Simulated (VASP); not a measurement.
# InSbTe3 (P3m1) in VASP: further runs

InSbTe3 is run at these levels: PBE; tasks: single point, relaxation of cell and atoms.

Program: VASP 6.6.1. These are calculated values, not measurements. Logs are shortened: lines on timing, memory, paths and dates and some standing lists are left out, and cuts for length are marked.

## (1) The cell of the first run

Symmetry: P3m1, No. 156, trigonal system. The conventional cell has a = 4.342 Å, b = 4.342 Å, c = 10.365 Å, α = 90.00°, β = 90.00°, γ = 120.00°. In (site symmetry 3m) has 6 Te at 2.92 to 3.18 Å within 3.8 Å. Sb (site symmetry 3m) has 6 Te at 3.02 to 3.20 Å within 4.0 Å. Within 4.5 Å of Te (site symmetry 3m) lie 3 In at 3.18 Å and 3 Sb at 3.20 Å and 12 Te at 4.26 to 4.44 Å. Within 3.8 Å of Te (site symmetry 3m) lie 3 In at 2.92 Å. Te (site symmetry 3m) has 3 Sb at 3.02 Å and 12 Te at 4.12 to 4.44 Å within 4.5 Å.

The cell was generated, and may not be a known phase.

## (2) Single point, PBE

Input file INCAR:

```
SYSTEM = InSbTe3
PREC = Accurate
ENCUT = 520
EDIFF = 1E-7
ISMEAR = 0
SIGMA = 0.1
LREAL = .FALSE.
LASPH = .TRUE.
NELM = 80
ALGO = Normal
ISIF = 2
LWAVE = .FALSE.
LCHARG = .FALSE.
GGA = PE
NBANDS = 26
```

Input file KPOINTS:

```
Automatic mesh
0
G
  6 6 2
  0 0 0
```

Input file POSCAR:

```
InSbTe3
1.0
    4.3415041612     -0.0000000024      0.0000000000
   -2.1707520785      3.7598528954      0.0000000000
    0.0000000000      0.0000000000     10.3653439058
In Sb Te
1 1 3
Direct
    0.6666666667      0.3333333333      0.1929548239
    0.3333333333      0.6666666667      0.8135243478
    0.0000000000      0.0000000000      0.0048662150
    0.3333333333      0.6666666667      0.3368836253
    0.6666666667      0.3333333333      0.6517709879
```

Potentials or basis: VASP PAW PBE potentials, release 64 (In_d, Sb, Te).

The run is started by

```bash
$ cat potpaw_PBE.64/In_d/POTCAR potpaw_PBE.64/Sb/POTCAR potpaw_PBE.64/Te/POTCAR > POTCAR
$ mpirun -np 1 vasp_std > vasp.out
```

OUTCAR:

```text
SYSTEM = InSbTe3
   PREC = Accurate
   ENCUT = 520
   EDIFF = 1E-7
   ISMEAR = 0
   LREAL = .FALSE.
   LASPH = .TRUE.
   NELM = 80
   ISIF = 2
   GGA = PE

 ion  position               nearest neighbor table
   1  0.667  0.333  0.193-   4 2.92   4 2.92   4 2.92   3 3.18   3 3.18   3 3.18
   2  0.333  0.667  0.814-   5 3.02   5 3.02   5 3.02   3 3.20   3 3.20   3 3.20
   3  0.000  0.000  0.005-   1 3.18   1 3.18   1 3.18   2 3.20   2 3.20   2 3.20
   4  0.333  0.667  0.337-   1 2.92   1 2.92   1 2.92
   5  0.667  0.333  0.652-   2 3.02   2 3.02   2 3.02

  LATTYP: Found a hexagonal cell.
 ALAT       =     4.3415041612
 C/A-ratio  =     2.3875006267

  Lattice vectors:

 A1 = (   4.3415041612,  -0.0000000024,   0.0000000000)
 A2 = (  -2.1707520785,   3.7598528954,   0.0000000000)
 A3 = (   0.0000000000,   0.0000000000,  10.3653439058)

Analysis of symmetry for initial positions (statically):
=====================================================================
 Subroutine PRICEL returns:
 Original cell was already a primitive cell.

 Routine SETGRP: Setting up the symmetry group for a
 hexagonal supercell.

 Subroutine GETGRP returns: Found  6 space group operations
 (whereof  6 operations were pure point group operations)
 out of a pool of 24 trial point group operations.

The static configuration has the point symmetry C_3v.

Analysis of symmetry for dynamics (positions and initial velocities):
=====================================================================
 Subroutine PRICEL returns:
 Original cell was already a primitive cell.

 Routine SETGRP: Setting up the symmetry group for a
 hexagonal supercell.

 Subroutine GETGRP returns: Found  6 space group operations
 (whereof  6 operations were pure point group operations)
 out of a pool of 24 trial point group operations.

The dynamic configuration has the point symmetry C_3v.

 Subroutine INISYM returns: Found  6 space group operations
 (whereof  6 operations are pure point group operations),
 and found     1 'primitive' translations

----------------------------------------------------------------------------------------

                                     Primitive cell

  volume of cell :     169.1978

  direct lattice vectors                    reciprocal lattice vectors
     4.341504161 -0.000000002  0.000000000     0.230334917  0.132983926  0.000000000
    -2.170752079  3.759852895  0.000000000     0.000000000  0.265967853  0.000000000
     0.000000000  0.000000000 10.365343906     0.000000000  0.000000000  0.096475333

  length of vectors
     4.341504161  4.341504161 10.365343906     0.265967853  0.265967853  0.096475333

  position of ions in fractional coordinates (direct lattice)
     0.666666667  0.333333333  0.192954824
     0.333333333  0.666666667  0.813524348
     0.000000000  0.000000000  0.004866215
     0.333333333  0.666666667  0.336883625
     0.666666667  0.333333333  0.651770988

  ion indices of the primitive-cell ions
   primitive index   ion index
                 1           1
                 2           2
                 3           3
                 4           4
                 5           5

----------------------------------------------------------------------------------------

 KPOINTS: Automatic mesh

Automatic generation of k-mesh.
 Grid dimensions read from file:
 generate k-points for:    6    6    2

 Generating k-lattice:

  Cartesian coordinates                     Fractional coordinates (reciprocal lattice)
     0.038389153  0.022163988  0.000000000     0.166666667  0.000000000  0.000000000
     0.000000000  0.044327975  0.000000000     0.000000000  0.166666667  0.000000000
     0.000000000  0.000000000  0.048237666     0.000000000  0.000000000  0.500000000

  Length of vectors
     0.044327975  0.044327975  0.048237666

  Shift w.r.t. Gamma in fractional coordinates (k-lattice)
     0.000000000  0.000000000  0.000000000

 Subroutine IBZKPT returns following result:
 ===========================================

 Found     14 irreducible k-points:

 Following reciprocal coordinates:
            Coordinates               Weight
  0.000000  0.000000  0.000000      1.000000
  0.166667 -0.000000  0.000000      6.000000
  0.333333 -0.000000  0.000000      6.000000
  0.500000 -0.000000  0.000000      3.000000
  0.166667  0.166667  0.000000      6.000000
  0.333333  0.166667  0.000000     12.000000
  0.333333  0.333333  0.000000      2.000000
  0.000000  0.000000  0.500000      1.000000
  0.166667 -0.000000  0.500000      6.000000
  0.333333 -0.000000  0.500000      6.000000
  0.500000 -0.000000  0.500000      3.000000
  0.166667  0.166667  0.500000      6.000000
  0.333333  0.166667  0.500000     12.000000
  0.333333  0.333333  0.500000      2.000000
   k-points           NKPTS =     14   k-points in BZ     NKDIM =     14   number of bands    NBANDS=     26
   number of dos      NEDOS =    301   number of ions     NIONS =      5
   total plane-waves  NPLWV =  81920
   dimension x,y,z NGX =    32 NGY =   32 NGZ =   80
   dimension x,y,z NGXF=    64 NGYF=   64 NGZF=  160
   ions per type =               1   1   3
   NGX,Y,Z   is equivalent  to a cutoff of  12.25, 12.25, 12.83 a.u.
   NGXF,Y,Z  is equivalent  to a cutoff of  24.51, 24.51, 25.66 a.u.
 SYSTEM =  InSbTe3
   PREC   = accura    normal or accurate (medium, high low for compatibility)
   ISTART =      0    job   : 0-new  1-cont  2-samecut
   ICHARG =      2    charge: 1-file 2-atom 10-const
   ISPIN  =      1    spin polarized calculation?
   LNONCOLLINEAR =      F non collinear calculations
   LSORBIT =      F    spin-orbit coupling
   LASPH  =      T    aspherical Exc in radial PAW
   ENCUT  =  520.0 eV  38.22 Ry    6.18 a.u.   8.07  8.07 19.27*2*pi/ulx,y,z
   NELM   =     80;   NELMIN=  2; NELMDL= -5     # of ELM steps
   EDIFF  = 0.1E-06   stopping-criterion for ELM
   LREAL  =      F    real-space projection
   EDIFFG = 0.1E-05   stopping-criterion for IOM
   NSW    =      0    number of steps for IOM
   IBRION =     -1    ionic relax: 0-MD 1-quasi-New 2-CG
   NFREE  =      0    steps in history (QN), initial steepest desc. (CG)
   ISIF   =      2    stress and relaxation
   ISYM   =      2    0-nonsym 1-usesym 2-fastsym
   POTIM  = 0.5000    time-step for ionic-motion
   TEBEG  =    0.0;   TEEND  =   0.0 temperature during run
   PSTRESS=    0.0 pullay stress
   NELECT =      36.0000    total number of electrons
   NUPDOWN=      -1.0000    fix difference up-down
   EMIN   =  10.00;   EMAX   =-10.00  energy-range for DOS
   EFERMI =   0.00;   METHOD = LEGACY
   ISMEAR =     0;   SIGMA  =   0.10  broadening in eV -4-tet -1-fermi 0-gaus
   EFERMI_NEDOS =   21; number of points for ismear=-14 and -15
   IALGO  =     38    algorithm
   IMIX   =      4    mixing-type and parameters
     AMIX     =   0.40;   BMIX     =  1.00
     AMIX_MAG =   1.60;   BMIX_MAG =  1.00
  volume/ion in A,a.u.               =      33.84       228.36
  Fermi-wavevector in a.u.,A,eV,Ry     =   0.977336  1.846898 12.996100  0.955186
  Thomas-Fermi vector in A             =   2.108026
   LORBIT       =      0    0 simple, 1 ext, 2 COOP (PROOUT), +10 PAW based schemes
   GGA     = PE    functional components
   LHFCALC =     F    Hartree Fock is set to
   AEXX    =    0.0000 exact exchange contribution
   IVDW    =     0    specifies the selected vdW correction
   LEPSILON=     F    determine dielectric tensor
   LRPA    =     F    only Hartree local field effects (RPA)
 non-spin polarized calculation
 Gauss-broadening in eV      SIGMA  =   0.10
  energy-cutoff  :      520.00
  volume of cell :      169.20
 maximum number of plane-waves:      4572
   NGX = 17   NGY = 17   NGZ = 39

 number of electron      35.9999994 magnetization

 Free energy of the ion-electron system (eV)
  ---------------------------------------------------
  ext. energy  EPLUGINS =         0.00000000
  ---------------------------------------------------
  free energy    TOTEN  =       -17.05226111 eV

  energy without entropy =      -17.04900554  energy(sigma->0) =      -17.05063333

 E-fermi :   5.2967     XC(G=0):  -8.9732

 val. band max:        5.2780973520   @ k =   0.5000  -0.0000   0.5000
 cond. band min:       5.3813130668   @ k =   0.3333   0.3333   0.5000
 fundamental gap:      0.1032157149
 Fermi energy:         5.2966965749

 k-point     1 :       0.0000    0.0000    0.0000
  band No.  band energies     occupation
      1      -9.1748      2.00000
      2      -9.1748      2.00000
      3      -9.1423      2.00000
      4      -9.1124      2.00000
      5      -9.1124      2.00000
      6      -7.1509      2.00000
[... 18 lines left out ...]
     25       9.2610      0.00000
     26      11.0098      0.00000

 k-point     2 :       0.1667   -0.0000    0.0000
  band No.  band energies     occupation
      1      -9.2020      2.00000
      2      -9.1711      2.00000
      3      -9.1346      2.00000
      4      -9.1149      2.00000
      5      -9.1082      2.00000
      6      -6.9193      2.00000
[... 18 lines left out ...]
     25       9.9919      0.00000
     26      10.4033      0.00000

 k-point     3 :       0.3333   -0.0000    0.0000
  band No.  band energies     occupation
      1      -9.2519      2.00000
      2      -9.1670      2.00000
      3      -9.1298      2.00000
      4      -9.1118      2.00000
      5      -9.0960      2.00000
      6      -6.2783      2.00000
[... 282 lines left out ...]
 k-point    13 :       0.3333    0.1667    0.5000
  band No.  band energies     occupation
      1      -9.2600      2.00000
      2      -9.1815      2.00000
      3      -9.1240      2.00000
      4      -9.1101      2.00000
      5      -9.0944      2.00000
      6      -5.7249      2.00000
[... 18 lines left out ...]
     25      10.4749      0.00000
     26      10.9684      0.00000

 k-point    14 :       0.3333    0.3333    0.5000
  band No.  band energies     occupation
      1      -9.2495      2.00000
      2      -9.2025      2.00000
      3      -9.1131      2.00000
      4      -9.1078      2.00000
      5      -9.1042      2.00000
      6      -5.3326      2.00000
[... 18 lines left out ...]
     25      11.2949      0.00000
     26      11.5671      0.00000

------------------------ aborting loop because EDIFF is reached ----------------------------------------

  FORCE on cell =-STRESS in cart. coord.  units (eV):
  Direction    XX          YY          ZZ          XY          YZ          ZX
  --------------------------------------------------------------------------------------
  -------------------------------------------------------------------------------------
  Total        0.0194729      0.0194729      0.0094460      0.0000000      0.0000000     -0.0000000
  in kB        0.1843942      0.1843942      0.0894469      0.0000000      0.0000000     -0.0000000
  external PRESSURE =       0.1527451 kB  Pullay stress =       0.0000000 kB

 VOLUME and BASIS-vectors are now :
 -----------------------------------------------------------------------------
  energy-cutoff  :      520.00
  volume of cell :      169.20
      direct lattice vectors                 reciprocal lattice vectors
     4.341504161 -0.000000002  0.000000000     0.230334917  0.132983926  0.000000000
    -2.170752079  3.759852895  0.000000000     0.000000000  0.265967853  0.000000000
     0.000000000  0.000000000 10.365343906     0.000000000  0.000000000  0.096475333

 POSITION                                       TOTAL-FORCE (eV/Angst)
 -----------------------------------------------------------------------------------
      2.17075      1.25328      2.00004         0.000000      0.000000     -0.031594
      0.00000      2.50657      8.43246        -0.000000     -0.000000      0.023253
      0.00000      0.00000      0.05044        -0.000000      0.000000     -0.009200
      0.00000      2.50657      3.49191        -0.000000     -0.000000      0.024186
      2.17075      1.25328      6.75583        -0.000000      0.000000     -0.006644
 -----------------------------------------------------------------------------------
    total drift:                               -0.000000      0.000000     -0.000538

  FREE ENERGIE OF THE ION-ELECTRON SYSTEM (eV)
  ---------------------------------------------------
  free  energy   TOTEN  =       -17.0522611126 eV

  energy  without entropy=      -17.0490055436  energy(sigma->0) =      -17.05063333
```

Run time: 39 s. Hardware: 1 thread of AMD EPYC 9R45 (Zen 5), shared host; peak memory 0.27 GiB.

Results:

* Free energy: -17.0523 eV
* Pressure: 0.0 GPa
* Largest force: 0.032 eV/Å
* Band gap on the k mesh: zero (bands 18 and 19 overlap by 0.10 eV)

Forces in eV/Å, atoms in the order of the input:
```
In   0.000  0.000 -0.032
Sb   0.000  0.000  0.023
Te   0.000  0.000 -0.009
Te   0.000  0.000  0.024
Te   0.000  0.000 -0.007
```

Caveat: semilocal functionals underestimate gaps, and a narrow one can read as zero; spin-orbit coupling is left out, which moves the levels of the heavy elements; this functional lacks dispersion, which binds layers or chains, so the pressure and a relaxed spacing across them are unreliable.

[end of part 1 of 3]

The gap in the log of VASP goes by the Fermi energy; the results here count the filled bands.